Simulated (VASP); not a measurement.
Input of a VASP 6.6.1 run:

The input POSCAR:

```
Os
1.0
    2.5574094138      0.0000000000      0.0000000000
    0.0000000000      2.5574094138      0.0000000000
    0.0000000000      0.0000000000      2.5574094138
Os
1
Direct
    0.0000000000      0.0000000000      0.0000000000
```

File INCAR.step1:

```
PREC = Accurate ; ENCUT = 520
ISMEAR = -1 ; SIGMA = 0.05
LREAL = F ; LASPH = T
NELM = 100 ; NBANDS = 10
GGA = PE ; ALGO = Normal
EDIFF = 1E-4 ; LWAVE = T
LCHARG = F
```

The input INCAR.step2:

```
PREC = Accurate ; ENCUT = 520
EDIFF = 1E-8 ; ISMEAR = -1
SIGMA = 0.05 ; LREAL = F
LASPH = T ; NELM = 100
ALGO = Normal ; ISIF = 2
LWAVE = F ; LCHARG = F
METAGGA = R2SCAN ; LMIXTAU = T
LEFG = T ; NBANDS = 10
ISTART = 1
```

File KPOINTS:

```
Automatic mesh
0
Gamma
  15 15 15
```

Potentials or basis: VASP PAW PBE potentials, release 64 (Os).

The run is started by

```bash
$ cat potpaw_PBE.64/Os/POTCAR > POTCAR
$ cp INCAR.step1 INCAR
$ mpirun -np 1 vasp_std > vasp.out
$ cp INCAR.step2 INCAR
$ mpirun -np 1 vasp_std > vasp.out
```

**Question.** Estimate the band gap on the k mesh.

**Answer.** Zero (band 4 reaches 11.65 eV, above the bottom of band 5 at 5.82 eV).

**Question.** Estimate the pressure.

**Answer.** -5.5 GPa.

Caveat: without QUAD_EFG the Cq values of the log hold for a quadrupole moment of 1 mb, not for the nuclei; the PAW data sets were made with another functional, which shifts forces and pressure a little; spin-orbit coupling is left out, which moves the levels of the heavy elements.

Timing: the VASP run behind this needed 2 min of wall time on one MPI rank of AMD EPYC 7R43 (Zen 3). The host was shared with other jobs, which can slow a run.
